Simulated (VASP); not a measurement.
A run of VASP 6.6.1:

The input INCAR:

```
  PREC = Accurate
  ENCUT = 500
  EDIFF = 1E-6
  ISMEAR = 1
  SIGMA = 0.05
  LREAL = False
  LASPH = True
  NELM = 120
  ALGO = Normal
  ISIF = 2
  LWAVE = False
  LCHARG = True
  GGA = PS
  LELF = True
  LVHAR = True
  NBANDS = 39
  GGA_COMPAT = False
```

KPOINTS

```
Automatic mesh
0
Gamma
  5 5 5
```

The input POSCAR:

```
SrPd5
1.0
    5.3496014078      0.0000000000      0.0000000000
   -2.6748007039      4.6328907193      0.0000000000
    0.0000000000      0.0000000000      4.3764031393
Sr Pd
1 5
Direct
    0.0000000000      0.0000000000      0.0000000000
    0.3333333333      0.6666666667      0.0000000000
    0.6666666667      0.3333333333      0.0000000000
    0.5000000000      0.0000000000      0.5000000000
    0.5000000000      0.5000000000      0.5000000000
    0.0000000000      0.5000000000      0.5000000000
```

Potentials or basis: VASP PAW PBE potentials, release 64 (Sr_sv, Pd).

Run with:

```bash
$ cat potpaw_PBE.64/Sr_sv/POTCAR potpaw_PBE.64/Pd/POTCAR > POTCAR
$ mpirun -np 1 vasp_std > vasp.out
```

Hardware: 1 thread of Intel Xeon 8481C, on a shared host.

Task: Estimate the wall time of this run.

Result: Wall time 98 s on 1 thread of Intel Xeon 8481C (shared host), peak memory 0.23 GiB. Counts: scf iterations 14, k points 15.
